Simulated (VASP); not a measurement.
Write the native input for VASP 6.6.1 that does the following.

```yaml
Task: single point
Functional: PBE
Potentials_or_basis: VASP PAW PBE potentials, release 64 (Al, Ni)
Cutoff: 520 eV
k_mesh: 16 × 16 × 16
Occupations: gaussian, width 0.15 eV
Spin: no spin polarisation
Dipole_correction: no
Further_INCAR_settings: ALGO = Fast; EDIFF = 1e-06; NBANDS = 14
```

The structure of AlNi lies in POSCAR:

```
AlNi
1.0
    2.1107312062     -2.1106962774      0.0000000000
    2.1107312062      2.1106962774      0.0000000000
    0.0000000000      0.0000000000      2.7458000000
Al Ni
1 1
Direct
    0.0000000000      0.0000000000      0.0000000000
    0.5000000000      0.5000000000      0.5000000000
```

One way to write it, as run:

INCAR

```
PREC     = Accurate       # precision mode
ENCUT    = 520            # plane-wave cutoff, eV
EDIFF    = 1E-6           # SCF threshold, eV
ISMEAR   = 0              # smearing method
SIGMA    = 0.15           # smearing width, eV
LREAL    = F              # projectors in reciprocal space
LASPH    = T              # aspherical terms in the spheres
NELM     = 100            # most SCF steps
ALGO     = Fast           # electronic algorithm
ISIF     = 2              # what is computed and relaxed
LWAVE    = F              # write WAVECAR
LCHARG   = F              # write CHGCAR
GGA      = PE             # functional
NBANDS   = 14             # bands
```

KPOINTS

```
Automatic mesh
0
Gamma
  16 16 16
```

Potentials or basis: VASP PAW PBE potentials, release 64 (Al, Ni).

Run with:

```console
$ cat potpaw_PBE.64/Al/POTCAR potpaw_PBE.64/Ni/POTCAR > POTCAR
$ mpirun -np 1 vasp_std > vasp.out
```

It gave:

The pressure is -1.2 GPa and the band gap on the k mesh is zero (an odd number of electrons rules out a gap without spin polarisation).

Caveat: the stress differs along the axes, from -4 to 4 GPa.

Run time: 81 s on 1 thread of Intel(R) Xeon(R) 6975P-C (Granite Rapids), on a shared host, peak memory 0.33 GiB.
